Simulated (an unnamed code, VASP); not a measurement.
# PbO in VASP and in the unnamed code

```
Pb O
1.0
     3.99345    0.00000    0.00000
     0.00000    4.11835    0.00000
     0.00000    0.00000    5.63610
Pb O
2 2
Direct
  0.00000 0.00000 0.28882
  0.50000 0.50000 0.71118
  0.00000 0.50000 0.49399
  0.50000 0.00000 0.50601
```

Alike in both runs: task single point; functional PBE; k mesh 8 × 8 × 6; occupations gaussian, width 0.02 eV; no spin polarisation.

```csv
,VASP,unnamed code
version,VASP 6.6.1,unnamed code
potentials or method,"VASP PAW PBE potentials, release 64 (Pb_d, O)","scalar-relativistic, plane waves, PAW"
plane-wave cutoff (eV),520,420
valence electrons in the cell,40,40
```

```tsv
	VASP	unnamed code	unnamed code less VASP
gap on the k mesh at the Fermi level (eV)	1.81	1.83	+0.021
least direct gap on the mesh (eV)	1.90	1.91	+0.012
pressure (GPa)	0.1	0.0	-0.06
traceless stress, the component that is largest in VASP (GPa)	0.05	0.04	-0.015
rms of the force components (eV/Å)	0.015	0.000	-0.0147
```

Atom by atom the forces differ by 0.015 eV/Å (rms over components).

Neither program's run includes spin-orbit coupling.

How long it took:

|  | VASP | unnamed code |
| --- | --- | --- |
| wall time | not given | 173 s |
| run on | 1 core | 1 thread |
| processor | Intel Xeon Platinum 8559C (Emerald Rapids) | Intel Xeon at 2.5 GHz (Skylake/Cascade Lake) |
| launch command | `mpirun -np 1 vasp_std > vasp.out` | `dft run input.yaml --threads 1 --pin off --max-ram 2560MiB --backend cpu --events-out ev --progress --plain --runs-dir out` |

Each time is that of a single run on a host shared with other jobs, which can slow it. A time includes anything else that the run computed. The unnamed code was a development build. These times show the scale of the cost.
